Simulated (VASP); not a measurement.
Bi2Te3: single point with PBE

Bi2Te3:

```
Bi Te
1.0
     2.19300    1.26613   10.16567
    -2.19300    1.26613   10.16567
     0.00000   -2.53226   10.16567
Bi Te
2 3
Direct
  0.40000 0.40000 0.40000
  0.57367 0.57367 0.65265
  0.00000 0.00000 0.00000
  0.20950 0.20950 0.20950
  0.79050 0.79050 0.79050
```

```json
{"Program": "VASP 6.6.1", "Task": "single point", "Functional": "PBE", "Potentials or basis": "VASP PAW PBE potentials, release 64 (Bi_d, Te)", "Cutoff": "520 eV", "k mesh": "6 × 6 × 6", "Occupations": "gaussian, width 0.01 eV", "Spin": "no spin polarisation", "Dipole correction": "no", "Further INCAR settings": "ALGO = Normal; EDIFF = 1e-06; NBANDS = 32"}
```

The pressure is 2.1 GPa. The largest force is 0.631 eV/Å and the band gap on the k mesh is 0.28 eV.

Forces in eV/Å, atoms in the order of the input:
```
Bi   0.000 -0.149  0.023
Bi   0.000  0.626  0.075
Te   0.000 -0.039  0.030
Te   0.000 -0.543 -0.107
Te   0.000  0.105 -0.021
```

Stress tensor (GPa, compression positive):
```
1.80 0.00 0.00
0.00 2.54 0.73
0.00 0.73 2.09
```

Levels at points of the mesh, in eV from the valence-band top:
```csv
k point,band 22,band 23,band 24,band 25,band 26,band 27
"(0.00, 0.00, 0.00)",-0.90,-0.79,0.00,0.28,0.52,0.85
"(0.50, 0.00, 0.00)",-2.42,-0.94,-0.50,0.54,1.12,2.66
"(0.00, 0.00, 0.50)",-2.36,-0.91,-0.55,0.62,1.02,2.80
"(0.50, 0.50, 0.00)",-1.89,-1.57,-0.97,0.97,1.65,2.00
"(0.50, 0.00, 0.50)",-1.78,-1.49,-0.95,0.81,1.34,2.15
"(0.50, 0.50, 0.50)",-1.06,-1.06,-0.42,0.79,0.94,1.32
```

It took 14 min on 1 thread of Intel(R) Xeon(R) 6975P-C (Granite Rapids), with other jobs on the host, peak memory 1.1 GiB.

Caveat: spin-orbit coupling is left out, which moves the levels of the heavy elements. A k mesh can miss the band edges.
